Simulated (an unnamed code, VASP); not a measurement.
WSe2 in VASP and in the unnamed code

```xyz
6
Lattice="3.3229 0.0000 0.0000 -1.6614 2.8777 0.0000 0.0000 0.0000 12.9700" Properties=species:S:1:pos:R:3 pbc="T T T"
W     0.0000    1.9185    3.2425
W     1.6614    0.9592    9.7275
Se    0.0000    1.9185    8.0544
Se    1.6614    0.9592    1.5694
Se    0.0000    1.9185   11.4006
Se    1.6614    0.9592    4.9156
```

Change from the starting cell: equal xx and yy strain of +1 %, crystal datasets.

Alike in both runs: task electric field gradients; functional PBE; k mesh 11 × 11 × 3; occupations fermi-dirac, width 0.08 eV; no spin polarisation.

```csv
,VASP,unnamed code
version,VASP 6.6.1,unnamed code
potentials or method,"VASP PAW PBE potentials, release 64 (W_sv, Se), cutoff 400 eV","all-electron PAW with datasets made for the crystal, scalar-relativistic"
```

|  | VASP | unnamed code | unnamed code less VASP |
| --- | --- | --- | --- |
| pressure (GPa) | 1.3 | 1.1 | -0.22 |
| traceless stress, the component that is largest in VASP (GPa) | 1.39 | 1.31 | -0.080 |
| rms of the force components (eV/Å) | 0.002 | 0.017 | +0.0150 |
| size of Vzz on the site where it differs most (V/Å²) | 154.8 | 170.5 | +15.67 |

Atom by atom the forces differ by 0.019 eV/Å (rms over components). The unnamed code ran all-electron here, and VASP with PAW potentials.

Spin-orbit coupling is off throughout.

Cost of the runs:

|  | VASP | unnamed code |
| --- | --- | --- |
| wall time | not given | 32 s |
| run on | 1 core | 2 threads |
| processor | Intel Xeon 8259CL | AMD EPYC 7R43 (Zen 3) |
| launch command | `mpirun -np 1 vasp_std > vasp.out` | `dft run input.yaml --threads 2 --pin off --max-ram 6144MiB --backend cpu --events-out ev --progress --plain --runs-dir out` |

Each time is that of a single run on a host shared with other jobs, which can slow it. A time includes anything else that the run computed. The unnamed code was a development build.
